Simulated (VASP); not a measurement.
# Co (P6_3/mmc) in VASP: single point with PBE

Aim: the single point of Co with PBE.

Program: VASP 6.6.1. These are calculated values, not measurements. Logs are shortened: lines on timing, memory, paths and dates and some standing lists are left out, and cuts for length are marked.

## (1) The cell of the first run

Symmetry: P6_3/mmc, No. 194, hexagonal system. The conventional cell has a = 2.500 Å, b = 2.500 Å, c = 3.956 Å, α = 90.00°, β = 90.00°, γ = 120.00°. Within 3.2 Å of Co (site symmetry -6m2) lie 12 Co at 2.45 to 2.50 Å.

## (2) Single point, PBE

File POSCAR:

```
Co
1.0
    1.2498640000      2.1648260000      0.0000000000
   -1.2498640000      2.1648260000      0.0000000000
    0.0000000000      0.0000000000      3.9557920000
Co
2
Direct
    0.3333300000      0.3333400000      0.2500000000
    0.6666600000      0.6666700000      0.7500000000
```

File INCAR.step1:

```
SYSTEM = Co
PREC = Accurate
ENCUT = 520
EDIFF = 1E-7
ISMEAR = -1
SIGMA = 0.1
LREAL = .FALSE.
LASPH = .TRUE.
NELM = 60
ALGO = Normal
ISIF = 2
LWAVE = .FALSE.
LCHARG = .TRUE.
LMAXMIX = 4
GGA = PE
NBANDS = 16
```

File KPOINTS.step1:

```
regular mesh
0
G
  15 15 9
  0 0 0
```

File INCAR.step2:

```
SYSTEM = Co
PREC = Accurate
ENCUT = 520
EDIFF = 1E-7
ISMEAR = -5
SIGMA = 0.1
LREAL = .FALSE.
LASPH = .TRUE.
NELM = 60
ALGO = Normal
ISIF = 2
LWAVE = .FALSE.
LCHARG = .FALSE.
LMAXMIX = 4
GGA = PE
LORBIT = 11
NBANDS = 16
NEDOS = 2001
ICHARG = 11
```

File KPOINTS.step2:

```
regular mesh
0
G
  23 23 14
  0 0 0
```

Potentials or basis: VASP PAW PBE potentials, release 64 (Co).

Run with:

```sh
cat potpaw_PBE.64/Co/POTCAR > POTCAR
cp INCAR.step1 INCAR
cp KPOINTS.step1 KPOINTS
mpirun -np 1 vasp_std > vasp.out
cp INCAR.step2 INCAR
cp KPOINTS.step2 KPOINTS
mpirun -np 1 vasp_std > vasp.out
```

OUTCAR:

```text
SYSTEM = Co
   PREC = Accurate
   ENCUT = 520
   EDIFF = 1E-7
   ISMEAR = -5
   LREAL = .FALSE.
   LASPH = .TRUE.
   NELM = 60
   ISIF = 2
   GGA = PE
   LORBIT = 11
   ICHARG = 11

 ion  position               nearest neighbor table
   1  0.333  0.333  0.250-   2 2.45   2 2.45   2 2.45   2 2.45   2 2.45   2 2.45
   2  0.667  0.667  0.750-   1 2.45   1 2.45   1 2.45   1 2.45   1 2.45   1 2.45

  LATTYP: Found a hexagonal cell.
 ALAT       =     2.4997263108
 C/A-ratio  =     1.5824900442

  Lattice vectors:

 A1 = (   1.2498640000,  -2.1648260000,   0.0000000000)
 A2 = (   1.2498640000,   2.1648260000,   0.0000000000)
 A3 = (   0.0000000000,   0.0000000000,   3.9557920000)

Analysis of symmetry for initial positions (statically):
=====================================================================
 Subroutine PRICEL returns:
 Original cell was already a primitive cell.

 Routine SETGRP: Setting up the symmetry group for a
 hexagonal supercell.

 Subroutine GETGRP returns: Found  8 space group operations
 (whereof  2 operations were pure point group operations)
 out of a pool of 24 trial point group operations.

The static configuration has the point symmetry C_2 .
 The point group associated with its full space group is D_2h.

Analysis of symmetry for dynamics (positions and initial velocities):
=====================================================================
 Subroutine PRICEL returns:
 Original cell was already a primitive cell.

 Routine SETGRP: Setting up the symmetry group for a
 hexagonal supercell.

 Subroutine GETGRP returns: Found  8 space group operations
 (whereof  2 operations were pure point group operations)
 out of a pool of 24 trial point group operations.

The dynamic configuration has the point symmetry C_2 .
 The point group associated with its full space group is D_2h.

 Subroutine INISYM returns: Found  8 space group operations
 (whereof  2 operations are pure point group operations),
 and found     1 'primitive' translations

----------------------------------------------------------------------------------------

                                     Primitive cell

  volume of cell :      21.4067

  direct lattice vectors                    reciprocal lattice vectors
     1.249864000  2.164826000  0.000000000     0.400043525  0.230965445  0.000000000
    -1.249864000  2.164826000  0.000000000    -0.400043525  0.230965445  0.000000000
     0.000000000  0.000000000  3.955792000     0.000000000  0.000000000  0.252793878

  length of vectors
     2.499726311  2.499726311  3.955792000     0.461930577  0.461930577  0.252793878

  position of ions in fractional coordinates (direct lattice)
     0.333330000  0.333340000  0.250000000
     0.666660000  0.666670000  0.750000000

  ion indices of the primitive-cell ions
   primitive index   ion index
                 1           1
                 2           2

----------------------------------------------------------------------------------------

 KPOINTS: regular mesh

Automatic generation of k-mesh.
 Grid dimensions read from file:
 generate k-points for:   23   23   14

 Generating k-lattice:

  Cartesian coordinates                     Fractional coordinates (reciprocal lattice)
     0.017393197  0.010041976  0.000000000     0.043478261  0.000000000  0.000000000
    -0.017393197  0.010041976  0.000000000     0.000000000  0.043478261  0.000000000
     0.000000000  0.000000000  0.018056706     0.000000000  0.000000000  0.071428571

  Length of vectors
     0.020083938  0.020083938  0.018056706

  Shift w.r.t. Gamma in fractional coordinates (k-lattice)
     0.000000000  0.000000000  0.000000000

 TETIRR: Found  11109 inequivalent tetrahedra from    44436

 Subroutine IBZKPT returns following result:
 ===========================================

 Found   1152 irreducible k-points:

 Following reciprocal coordinates:
            Coordinates               Weight
  0.000000  0.000000  0.000000      1.000000
  0.043478  0.000000  0.000000      4.000000
  0.043478  0.043478  0.000000      2.000000
  0.086957  0.000000  0.000000      4.000000
  0.086957  0.086957  0.000000      2.000000
  0.130435  0.000000  0.000000      4.000000
[... 16 lines left out ...]
  0.478261  0.478261  0.000000      2.000000
  0.086957  0.043478  0.000000      4.000000
 [... further k-points ...]
   k-points           NKPTS =   1152   k-points in BZ     NKDIM =   1152   number of bands    NBANDS=     16
   number of dos      NEDOS =   2001   number of ions     NIONS =      2
   total plane-waves  NPLWV =  12000
   dimension x,y,z NGX =    20 NGY =   20 NGZ =   30
   dimension x,y,z NGXF=    40 NGYF=   40 NGZF=   60
   ions per type =               2
   NGX,Y,Z   is equivalent  to a cutoff of  13.30, 13.30, 12.61 a.u.
   NGXF,Y,Z  is equivalent  to a cutoff of  26.60, 26.60, 25.22 a.u.
 SYSTEM =  Co
   PREC   = accura    normal or accurate (medium, high low for compatibility)
   ISTART =      0    job   : 0-new  1-cont  2-samecut
   ICHARG =     11    charge: 1-file 2-atom 10-const
   ISPIN  =      1    spin polarized calculation?
   LNONCOLLINEAR =      F non collinear calculations
   LSORBIT =      F    spin-orbit coupling
   LASPH  =      T    aspherical Exc in radial PAW
   ENCUT  =  520.0 eV  38.22 Ry    6.18 a.u.   4.65  4.65  7.36*2*pi/ulx,y,z
   NELM   =     60;   NELMIN=  2; NELMDL=  0     # of ELM steps
   EDIFF  = 0.1E-06   stopping-criterion for ELM
   LREAL  =      F    real-space projection
   EDIFFG = 0.1E-05   stopping-criterion for IOM
   NSW    =      0    number of steps for IOM
   IBRION =     -1    ionic relax: 0-MD 1-quasi-New 2-CG
   NFREE  =      0    steps in history (QN), initial steepest desc. (CG)
   ISIF   =      2    stress and relaxation
   ISYM   =      2    0-nonsym 1-usesym 2-fastsym
   POTIM  = 0.5000    time-step for ionic-motion
   TEBEG  =    0.0;   TEEND  =   0.0 temperature during run
   PSTRESS=    0.0 pullay stress
   NELECT =      18.0000    total number of electrons
   NUPDOWN=      -1.0000    fix difference up-down
   EMIN   =  10.00;   EMAX   =-10.00  energy-range for DOS
   EFERMI =   0.00;   METHOD = LEGACY
   ISMEAR =    -5;   SIGMA  =   0.10  broadening in eV -4-tet -1-fermi 0-gaus
   EFERMI_NEDOS =   21; number of points for ismear=-14 and -15
   IALGO  =     38    algorithm
   IMIX   =      4    mixing-type and parameters
     AMIX     =   0.40;   BMIX     =  1.00
     AMIX_MAG =   1.60;   BMIX_MAG =  1.00
  volume/ion in A,a.u.               =      10.70        72.23
  Fermi-wavevector in a.u.,A,eV,Ry     =   1.545193  2.919990 32.485542  2.387620
  Thomas-Fermi vector in A             =   2.650606
   LORBIT       =     11    0 simple, 1 ext, 2 COOP (PROOUT), +10 PAW based schemes
   GGA     = PE    functional components
   LHFCALC =     F    Hartree Fock is set to
   AEXX    =    0.0000 exact exchange contribution
   IVDW    =     0    specifies the selected vdW correction
   LEPSILON=     F    determine dielectric tensor
   LRPA    =     F    only Hartree local field effects (RPA)
 non-spin polarized calculation
 Fermi weights with tetrahedron method with Bloechl corrections
  energy-cutoff  :      520.00
  volume of cell :       21.41
 maximum number of plane-waves:       590

 number of electron      17.9999990 magnetization

 Free energy of the ion-electron system (eV)
  ---------------------------------------------------
  ext. energy  EPLUGINS =         0.00000000
  ---------------------------------------------------
  free energy    TOTEN  =       -13.61003515 eV

  energy without entropy =      -13.61003515  energy(sigma->0) =      -13.61003515

 E-fermi :  10.3860     XC(G=0): -13.5001

 val. band max:       10.4614534364   @ k =   0.0000   0.0000   0.0000
 cond. band min:      10.3412664332   @ k =   0.1304   0.1304   0.5000
 fundamental gap:     -0.1201870032
 Fermi energy:        10.3859524922

 k-point     1 :       0.0000    0.0000    0.0000
  band No.  band energies     occupation
      1       1.4507      2.00000
      2       5.7055      2.00000
      3       8.5737      2.00000
      4       8.5737      2.00000
      5       8.6414      2.00000
      6       8.9431      2.00000
[... 8 lines left out ...]
     15      34.9110      0.00000
     16      34.9166      0.00000

 k-point     2 :       0.0435    0.0000    0.0000
  band No.  band energies     occupation
      1       1.5170      2.00000
      2       5.7470      2.00000
      3       8.4676      2.00000
      4       8.6062      2.00000
      5       8.7358      2.00000
      6       8.9264      2.00000
[... 8 lines left out ...]
     15      33.6163      0.00000
     16      33.9947      0.00000

 k-point     3 :       0.0435    0.0435    0.0000
  band No.  band energies     occupation
      1       1.5170      2.00000
      2       5.7470      2.00000
      3       8.4676      2.00000
      4       8.6062      2.00000
      5       8.7358      2.00000
      6       8.9264      2.00000
[... 8 lines left out ...]
     15      33.6164      0.00000
     16      33.9947      0.00000

 k-point     4 :       0.0870    0.0000    0.0000
  band No.  band energies     occupation
      1       1.7144      2.00000
      2       5.8665      2.00000
      3       8.3156      2.00000
      4       8.7020      2.00000
      5       8.8362      2.00000
      6       8.9003      2.00000
[... 8 lines left out ...]
     15      32.6883      0.00000
     16      32.7192      0.00000
[... 324 lines left out ...]
 k-point    22 :       0.4783    0.0000    0.0000
  band No.  band energies     occupation
      1       6.0220      2.00000
      2       6.2128      2.00000
      3       6.4997      2.00000
      4       8.1393      2.00000
      5       8.3115      2.00000
      6       8.6450      2.00000
[... 8 lines left out ...]
     15      23.7842      0.00000
     16      25.0794      0.00000

 k-point    23 :       0.4783    0.4783    0.0000
  band No.  band energies     occupation
      1       6.0221      2.00000
      2       6.2128      2.00000
      3       6.4997      2.00000
      4       8.1393      2.00000
      5       8.3115      2.00000
      6       8.6450      2.00000
[... 8 lines left out ...]
     15      23.7842      0.00000
     16      25.0807      0.00000

 k-point    24 :       0.0870    0.0435    0.0000
  band No.  band energies     occupation
      1       1.6489      2.00000
      2       5.8276      2.00000
      3       8.3577      2.00000
      4       8.6711      2.00000
      5       8.8219      2.00000
      6       8.8936      2.00000
[... 8 lines left out ...]
     15      32.0987      0.00000
     16      33.9736      0.00000

 [... further k-points ...]
[... 5 lines left out ...]
  --------------------------------------------------------------------------------------
  -------------------------------------------------------------------------------------
  Total       -1.9458333     -1.9464867     -1.2919628      0.0000000      0.0000000      0.0000000
  in kB     -145.6354238   -145.6843260    -96.6966437      0.0000000      0.0000000      0.0000000
  external PRESSURE =    -129.3387978 kB  Pullay stress =       0.0000000 kB

 VOLUME and BASIS-vectors are now :
 -----------------------------------------------------------------------------
  energy-cutoff  :      520.00
  volume of cell :       21.41
      direct lattice vectors                 reciprocal lattice vectors
     1.249864000  2.164826000  0.000000000     0.400043525  0.230965445  0.000000000
    -1.249864000  2.164826000  0.000000000    -0.400043525  0.230965445  0.000000000
     0.000000000  0.000000000  3.955792000     0.000000000  0.000000000  0.252793878

 POSITION                                       TOTAL-FORCE (eV/Angst)
 -----------------------------------------------------------------------------------
     -0.00001      1.44322      0.98895         0.000000      0.000390     -0.000000
     -0.00001      2.88643      2.96684         0.000000     -0.000390      0.000000
 -----------------------------------------------------------------------------------
    total drift:                                0.000000      0.000000      0.000000

  FREE ENERGIE OF THE ION-ELECTRON SYSTEM (eV)
  ---------------------------------------------------
  free  energy   TOTEN  =       -13.6100351458 eV

  energy  without entropy=      -13.6100351458  energy(sigma->0) =      -13.61003515

 total charge

# of ion       s       p       d       tot
------------------------------------------
    1        0.487   0.526   7.286   8.300
    2        0.487   0.526   7.286   8.300
--------------------------------------------------
tot          0.974   1.053  14.572  16.599
```

It took 3.5 min on 1 thread of AMD EPYC 7R13 (Zen 3), shared host; peak memory 0.4 GiB.

Results:

* Valence electrons inside the program's atomic spheres: Co 8.30

Caveat: the run has no spin polarisation. Spin polarisation is off, so any magnetic state and its effect on volume and gap are missing.
